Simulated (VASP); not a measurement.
# Cd3O2 (P-3m1) in VASP: a series of runs

Runs on Cd3O2. Level: PBE. Tasks: single point.

All numbers are computed with VASP 6.6.1; they aren't measurements. Logs are shortened: lines on timing, memory, paths and dates and some standing lists are left out, and cuts for length are marked.

### 1 The cell of the first run

It takes space group P-3m1 (No. 164, trigonal). Conventional cell: a = 3.791 Å, b = 3.791 Å, c = 7.700 Å, α = 90.00°, β = 90.00°, γ = 120.00°. Within 2.9 Å of Cd (site symmetry 3m) lie 4 O at 2.19 to 2.44 Å. Within 4.5 Å of Cd (site symmetry -3m) lie 12 Cd at 3.39 to 3.79 Å and 6 O at 3.45 Å. O (site symmetry 3m) has 4 Cd at 2.19 to 2.44 Å within 2.9 Å.

The cell was generated, and may not be a known phase.

### 2 Single point, PBE

The input, INCAR:

```
PREC = Accurate ; ENCUT = 700
EDIFF = 1E-6 ; ISMEAR = 0
SIGMA = 0.2 ; LREAL = F
LASPH = T ; NELM = 120
ALGO = Normal ; ISIF = 2
LWAVE = F ; LCHARG = F
GGA = PE ; NBANDS = 44
GGA_COMPAT = F
```

The input, KPOINTS:

```
regular mesh
0
Gamma
  5 5 3
```

The input, POSCAR:

```
Cd3O2
1.0
    3.7911817671     -0.0000000029      0.0000000000
   -1.8955908811      3.2832597221      0.0000000000
    0.0000000000      0.0000000000      7.6998501459
Cd O
3 2
Direct
    0.6666666667      0.3333333333      0.3364576100
    0.3333333333      0.6666666667      0.6635423900
    0.0000000000      0.0000000000      0.0000000000
    0.6666666667      0.3333333333      0.6538063568
    0.3333333333      0.6666666667      0.3461936432
```

Potentials or basis: VASP PAW PBE potentials, release 64 (Cd_sv_GW, O).

The run is started by

```
$ cat potpaw_PBE.64/Cd_sv_GW/POTCAR potpaw_PBE.64/O/POTCAR > POTCAR
$ mpirun -np 1 vasp_std > vasp.out
```

OUTCAR:

```text
PREC = Accurate
   ENCUT = 700
   EDIFF = 1E-6
   ISMEAR = 0
   LREAL = F
   LASPH = T
   NELM = 120
   ISIF = 2
   GGA = PE

 ion  position               nearest neighbor table
   1  0.667  0.333  0.336-   5 2.19   5 2.19   5 2.19
   2  0.333  0.667  0.664-   4 2.19   4 2.19   4 2.19
   3  0.000  0.000  0.000-
   4  0.667  0.333  0.654-   2 2.19   2 2.19   2 2.19
   5  0.333  0.667  0.346-   1 2.19   1 2.19   1 2.19

  LATTYP: Found a hexagonal cell.
 ALAT       =     3.7911817671
 C/A-ratio  =     2.0309894431

  Lattice vectors:

 A1 = (   3.7911817671,  -0.0000000029,   0.0000000000)
 A2 = (  -1.8955908811,   3.2832597221,   0.0000000000)
 A3 = (   0.0000000000,   0.0000000000,   7.6998501459)

Analysis of symmetry for initial positions (statically):
=====================================================================
 Subroutine PRICEL returns:
 Original cell was already a primitive cell.

 Routine SETGRP: Setting up the symmetry group for a
 hexagonal supercell.

 Subroutine GETGRP returns: Found 12 space group operations
 (whereof 12 operations were pure point group operations)
 out of a pool of 24 trial point group operations.

The static configuration has the point symmetry D_3d.

Analysis of symmetry for dynamics (positions and initial velocities):
=====================================================================
 Subroutine PRICEL returns:
 Original cell was already a primitive cell.

 Routine SETGRP: Setting up the symmetry group for a
 hexagonal supercell.

 Subroutine GETGRP returns: Found 12 space group operations
 (whereof 12 operations were pure point group operations)
 out of a pool of 24 trial point group operations.

The dynamic configuration has the point symmetry D_3d.

 Subroutine INISYM returns: Found 12 space group operations
 (whereof 12 operations are pure point group operations),
 and found     1 'primitive' translations

----------------------------------------------------------------------------------------

                                     Primitive cell

  volume of cell :      95.8434

  direct lattice vectors                    reciprocal lattice vectors
[... 77 lines left out ...]
   LASPH  =      T    aspherical Exc in radial PAW
   ENCUT  =  700.0 eV  51.45 Ry    7.17 a.u.   8.18  8.18 16.61*2*pi/ulx,y,z
   NELM   =    120;   NELMIN=  2; NELMDL= -5     # of ELM steps
   EDIFF  = 0.1E-05   stopping-criterion for ELM
   LREAL  =      F    real-space projection
   EDIFFG = 0.1E-04   stopping-criterion for IOM
   NSW    =      0    number of steps for IOM
   IBRION =     -1    ionic relax: 0-MD 1-quasi-New 2-CG
   NFREE  =      0    steps in history (QN), initial steepest desc. (CG)
   ISIF   =      2    stress and relaxation
   ISYM   =      2    0-nonsym 1-usesym 2-fastsym
   POTIM  = 0.5000    time-step for ionic-motion
   TEBEG  =    0.0;   TEEND  =   0.0 temperature during run
   PSTRESS=    0.0 pullay stress
   NELECT =      72.0000    total number of electrons
   NUPDOWN=      -1.0000    fix difference up-down
   EMIN   =  10.00;   EMAX   =-10.00  energy-range for DOS
   EFERMI =   0.00;   METHOD = LEGACY
   ISMEAR =     0;   SIGMA  =   0.20  broadening in eV -4-tet -1-fermi 0-gaus
   EFERMI_NEDOS =   21; number of points for ismear=-14 and -15
   IALGO  =     38    algorithm
   IMIX   =      4    mixing-type and parameters
     AMIX     =   0.40;   BMIX     =  1.00
     AMIX_MAG =   1.60;   BMIX_MAG =  1.00
  volume/ion in A,a.u.               =      19.17       129.36
  Fermi-wavevector in a.u.,A,eV,Ry     =   1.488213  2.812314 30.133864  2.214777
  Thomas-Fermi vector in A             =   2.601276
   LORBIT       =      0    0 simple, 1 ext, 2 COOP (PROOUT), +10 PAW based schemes
   GGA     = PE    functional components
   LHFCALC =     F    Hartree Fock is set to
   AEXX    =    0.0000 exact exchange contribution
   IVDW    =     0    specifies the selected vdW correction
   LEPSILON=     F    determine dielectric tensor
   LRPA    =     F    only Hartree local field effects (RPA)
 non-spin polarized calculation
 Gauss-broadening in eV      SIGMA  =   0.20
  energy-cutoff  :      700.00
  volume of cell :       95.84
 maximum number of plane-waves:      4059
 NGX is ok and might be reduce to    36
   NGX = 17   NGY = 17   NGZ = 33

 number of electron      71.9999986 magnetization

 Free energy of the ion-electron system (eV)
  ---------------------------------------------------
  ext. energy  EPLUGINS =         0.00000000
  ---------------------------------------------------
  free energy    TOTEN  =       -15.60500917 eV

  energy without entropy =      -15.59337644  energy(sigma->0) =      -15.59919280

 E-fermi :   3.3977     XC(G=0): -10.1027

 val. band max:        3.2940089934   @ k =   0.4000   0.2000   0.0000
 cond. band min:       4.0016966037   @ k =   0.2000   0.0000   0.3333
 fundamental gap:      0.7076876102
 Fermi energy:         3.3976746012

 k-point     1 :       0.0000    0.0000    0.0000
  band No.  band energies     occupation
      1     -98.6580      2.00000
      2     -97.9151      2.00000
      3     -97.9146      2.00000
      4     -59.7100      2.00000
      5     -59.7013      2.00000
      6     -59.7013      2.00000
[... 553 lines left out ...]
     43      11.0389      0.00000
     44      12.4233      0.00000

------------------------ aborting loop because EDIFF is reached ----------------------------------------

  FORCE on cell =-STRESS in cart. coord.  units (eV):
  Direction    XX          YY          ZZ          XY          YZ          ZX
  --------------------------------------------------------------------------------------
  -------------------------------------------------------------------------------------
  Total       -0.0904979     -0.0904979      0.0467499      0.0000000      0.0000000     -0.0000000
  in kB       -1.5128183     -1.5128183      0.7815004      0.0000000      0.0000000     -0.0000000
  external PRESSURE =      -0.7480454 kB  Pullay stress =       0.0000000 kB

 VOLUME and BASIS-vectors are now :
 -----------------------------------------------------------------------------
  energy-cutoff  :      700.00
  volume of cell :       95.84
      direct lattice vectors                 reciprocal lattice vectors
     3.791181767 -0.000000003  0.000000000     0.263769996  0.152287678  0.000000000
    -1.895590881  3.283259722  0.000000000     0.000000000  0.304575357  0.000000000
     0.000000000  0.000000000  7.699850146     0.000000000  0.000000000  0.129872657

 POSITION                                       TOTAL-FORCE (eV/Angst)
 -----------------------------------------------------------------------------------
      1.89559      1.09442      2.59067        -0.000000     -0.000000      0.022587
      0.00000      2.18884      5.10918         0.000000      0.000000     -0.022587
      0.00000      0.00000      0.00000        -0.000000     -0.000000      0.000000
      1.89559      1.09442      5.03421        -0.000000     -0.000000     -0.020240
      0.00000      2.18884      2.66564        -0.000000     -0.000000      0.020240
 -----------------------------------------------------------------------------------
    total drift:                                0.000000      0.000000     -0.000000

  FREE ENERGIE OF THE ION-ELECTRON SYSTEM (eV)
  ---------------------------------------------------
  free  energy   TOTEN  =       -15.6050091659 eV

  energy  without entropy=      -15.5933764440  energy(sigma->0) =      -15.59919280
```

OSZICAR:

```text
N       E                     dE             d eps       ncg     rms          rms(c)
DAV:   1     0.211284573311E+04    0.21128E+04   -0.46676E+04  1072   0.274E+03
DAV:   2     0.270090572767E+03   -0.18428E+04   -0.17639E+04  1056   0.995E+02
DAV:   3     0.836334008929E+00   -0.26925E+03   -0.26058E+03  1652   0.456E+02
DAV:   4    -0.195786438922E+02   -0.20415E+02   -0.20201E+02  1552   0.174E+02
DAV:   5    -0.205755311486E+02   -0.99689E+00   -0.99585E+00  1744   0.342E+01    0.249E+01
DAV:   6    -0.159421824062E+02    0.46333E+01   -0.23169E+01  1924   0.604E+01    0.259E+01
DAV:   7    -0.156928411206E+02    0.24934E+00   -0.28811E+00  1556   0.131E+01    0.172E+01
DAV:   8    -0.156721140409E+02    0.20727E-01   -0.14952E+00  1612   0.121E+01    0.212E+00
DAV:   9    -0.156066871167E+02    0.65427E-01   -0.20404E-01  1720   0.589E+00    0.847E-01
DAV:  10    -0.156052979889E+02    0.13891E-02   -0.25607E-02  1564   0.143E+00    0.276E-01
DAV:  11    -0.156050021770E+02    0.29581E-03   -0.23477E-03  1656   0.449E-01    0.744E-02
DAV:  12    -0.156050000795E+02    0.20974E-05   -0.19582E-04  1552   0.180E-01    0.432E-02
DAV:  13    -0.156050077112E+02   -0.76316E-05   -0.42491E-05  1448   0.621E-02    0.239E-02
DAV:  14    -0.156050091144E+02   -0.14033E-05   -0.50759E-06  1128   0.317E-02    0.447E-03
DAV:  15    -0.156050091659E+02   -0.51426E-07   -0.60791E-07   816   0.117E-02
   1 F= -.15605009E+02 E0= -.15599193E+02  d E =-.116327E-01
```

Wall time 2.4 min (1 thread of Intel Xeon Platinum 8175M at 2.50GHz (Skylake/Cascade Lake), shared host); peak memory 0.32 GiB.

Results:

- Free energy: -15.6050 eV
- Pressure: -0.1 GPa
- Largest force: 0.023 eV/Å
- Band gap on the k mesh: zero (bands 36 and 37 overlap by 0.38 eV)

Forces in eV/Å, atoms in the order of the input:
```
Cd   0.000  0.000  0.023
Cd   0.000  0.000 -0.023
Cd   0.000  0.000  0.000
O    0.000  0.000 -0.020
O    0.000  0.000  0.020
```

Levels at points of the mesh, in eV from the Fermi level:
```
           k point  band 32  band 33  band 34  band 35  band 36  band 37  band 38  band 39  band 40  band 41
(0.00, 0.00, 0.00)    -2.74    -1.31    -1.31    -1.00    -1.00     0.83     1.60     6.15     8.34     8.37
```

Caveat: the k points lie up to 0.38 Å⁻¹ apart; semilocal functionals underestimate gaps, and a narrow one can read as zero.

### 3 Single point, PBE

This run uses another cell than the first one, of 16.48 Å³/atom.

The input, INCAR:

```
PREC = Accurate
ENCUT = 700
EDIFF = 1E-6
ISMEAR = 0
SIGMA = 0.2
LREAL = False
LASPH = True
NELM = 120
ALGO = Normal
ISIF = 2
LWAVE = False
LCHARG = True
GGA = PE
LELF = True
LVHAR = True
NBANDS = 44
GGA_COMPAT = False
```

The input, KPOINTS:

```
Automatic mesh
0
Gamma
  5 5 2
```

The input, POSCAR:

```
Cd3O2
1.0
    3.3424647150     -0.0000000026      0.0000000000
   -1.6712323552      2.8946593557      0.0000000000
    0.0000000000      0.0000000000      8.5189497222
Cd O
3 2
Direct
    0.0000000000      0.0000000000      0.3416594819
    0.0000000000      0.0000000000      0.6583405181
    0.0000000000      0.0000000000      0.0000000000
    0.3333333333      0.6666666667      0.8311462158
    0.6666666667      0.3333333333      0.1688537842
```

Potentials or basis: VASP PAW PBE potentials, release 64 (Cd_sv_GW, O).

The run is started by

```
$ cat potpaw_PBE.64/Cd_sv_GW/POTCAR potpaw_PBE.64/O/POTCAR > POTCAR
$ mpirun -np 1 vasp_std > vasp.out
```

OUTCAR:

```text
PREC = Accurate
   ENCUT = 700
   EDIFF = 1E-6
   ISMEAR = 0
   LREAL = False
   LASPH = True
   NELM = 120
   ISIF = 2
   GGA = PE

 ion  position               nearest neighbor table
   1  0.000  0.000  0.342-
   2  0.000  0.000  0.658-
   3  0.000  0.000  0.000-
   4  0.333  0.667  0.831-
   5  0.667  0.333  0.169-

  LATTYP: Found a hexagonal cell.
 ALAT       =     3.3424647150
 C/A-ratio  =     2.5487029628

  Lattice vectors:

 A1 = (   3.3424647150,  -0.0000000026,   0.0000000000)
 A2 = (  -1.6712323552,   2.8946593557,   0.0000000000)
 A3 = (   0.0000000000,   0.0000000000,   8.5189497222)

Analysis of symmetry for initial positions (statically):
=====================================================================
 Subroutine PRICEL returns:
 Original cell was already a primitive cell.

 Routine SETGRP: Setting up the symmetry group for a
 hexagonal supercell.

 Subroutine GETGRP returns: Found 12 space group operations
 (whereof 12 operations were pure point group operations)
 out of a pool of 24 trial point group operations.

The static configuration has the point symmetry D_3d.

Analysis of symmetry for dynamics (positions and initial velocities):
=====================================================================
 Subroutine PRICEL returns:
 Original cell was already a primitive cell.

 Routine SETGRP: Setting up the symmetry group for a
 hexagonal supercell.

 Subroutine GETGRP returns: Found 12 space group operations
 (whereof 12 operations were pure point group operations)
[... 105 lines left out ...]
   NUPDOWN=      -1.0000    fix difference up-down
   EMIN   =  10.00;   EMAX   =-10.00  energy-range for DOS
   EFERMI =   0.00;   METHOD = LEGACY
   ISMEAR =     0;   SIGMA  =   0.20  broadening in eV -4-tet -1-fermi 0-gaus
   EFERMI_NEDOS =   21; number of points for ismear=-14 and -15
   IALGO  =     38    algorithm
   IMIX   =      4    mixing-type and parameters
     AMIX     =   0.40;   BMIX     =  1.00
     AMIX_MAG =   1.60;   BMIX_MAG =  1.00
  volume/ion in A,a.u.               =      16.48       111.24
  Fermi-wavevector in a.u.,A,eV,Ry     =   1.564956  2.957339 33.321868  2.449088
  Thomas-Fermi vector in A             =   2.667504
   LORBIT       =      0    0 simple, 1 ext, 2 COOP (PROOUT), +10 PAW based schemes
   GGA     = PE    functional components
   LHFCALC =     F    Hartree Fock is set to
   AEXX    =    0.0000 exact exchange contribution
   IVDW    =     0    specifies the selected vdW correction
   LEPSILON=     F    determine dielectric tensor
   LRPA    =     F    only Hartree local field effects (RPA)
 non-spin polarized calculation
 Gauss-broadening in eV      SIGMA  =   0.20
  energy-cutoff  :      700.00
  volume of cell :       82.42
 maximum number of plane-waves:      3499
 NGX is ok and might be reduce to    30
   NGX = 15   NGY = 15   NGZ = 37

 number of electron      71.9999999 magnetization

 Free energy of the ion-electron system (eV)
  ---------------------------------------------------
  ext. energy  EPLUGINS =         0.00000000
  ---------------------------------------------------
  free energy    TOTEN  =       -15.81552486 eV

  energy without entropy =      -15.79406263  energy(sigma->0) =      -15.80479374

 E-fermi :   4.9444     XC(G=0): -11.0206

 val. band max:        4.7980048037   @ k =   0.4000   0.2000   0.0000
 cond. band min:       5.1238568128   @ k =   0.2000   0.0000   0.5000
 fundamental gap:      0.3258520092
 Fermi energy:         4.9444274585

 k-point     1 :       0.0000    0.0000    0.0000
  band No.  band energies     occupation
      1     -97.1986      2.00000
      2     -97.1940      2.00000
      3     -96.8694      2.00000
      4     -58.2702      2.00000
      5     -58.2573      2.00000
      6     -58.2573      2.00000
[... 459 lines left out ...]
     43      12.1046      0.00000
     44      12.6231      0.00000

------------------------ aborting loop because EDIFF is reached ----------------------------------------

  FORCE on cell =-STRESS in cart. coord.  units (eV):
  Direction    XX          YY          ZZ          XY          YZ          ZX
  --------------------------------------------------------------------------------------
  -------------------------------------------------------------------------------------
  Total       -0.2397871     -0.2397871     -0.1451355     -0.0000000      0.0000000     -0.0000000
  in kB       -4.6610738     -4.6610738     -2.8212006     -0.0000000      0.0000000     -0.0000000
  external PRESSURE =      -4.0477827 kB  Pullay stress =       0.0000000 kB

 VOLUME and BASIS-vectors are now :
 -----------------------------------------------------------------------------
  energy-cutoff  :      700.00
  volume of cell :       82.42
      direct lattice vectors                 reciprocal lattice vectors
     3.342464715 -0.000000003  0.000000000     0.299180421  0.172731896  0.000000000
    -1.671232355  2.894659356  0.000000000     0.000000000  0.345463793  0.000000000
     0.000000000  0.000000000  8.518949722     0.000000000  0.000000000  0.117385362

 POSITION                                       TOTAL-FORCE (eV/Angst)
 -----------------------------------------------------------------------------------
      0.00000      0.00000      2.91058         0.000000      0.000000      0.029167
      0.00000      0.00000      5.60837        -0.000000      0.000000     -0.029167
      0.00000      0.00000      0.00000        -0.000000      0.000000      0.000000
      0.00000      1.92977      7.08049         0.000000      0.000000      0.007887
      1.67123      0.96489      1.43846        -0.000000     -0.000000     -0.007887
 -----------------------------------------------------------------------------------
    total drift:                                0.000000     -0.000000      0.000000

  FREE ENERGIE OF THE ION-ELECTRON SYSTEM (eV)
  ---------------------------------------------------
  free  energy   TOTEN  =       -15.8155248596 eV

  energy  without entropy=      -15.7940626278  energy(sigma->0) =      -15.80479374
```

Run time: 69 s. Hardware: 1 thread of AMD EPYC 7R13 (Zen 3), shared host; peak memory 0.24 GiB.

Results:

```yaml
Free_energy: -15.8155 eV
Pressure: -0.4 GPa
Largest_force: 0.029 eV/Å
Band_gap_on_the_k_mesh: zero (bands 36 and 37 overlap by 1.37 eV)
```

Forces on the atoms (eV/Å):
```
Cd   0.000  0.000  0.029
Cd   0.000  0.000 -0.029
Cd   0.000  0.000  0.000
O    0.000  0.000  0.008
O    0.000  0.000 -0.008
```

Caveat: the k points lie up to 0.43 Å⁻¹ apart, too coarse for converged energies and pressures of a metal.

The gap in the log of VASP goes by the Fermi energy; the results here count the filled bands.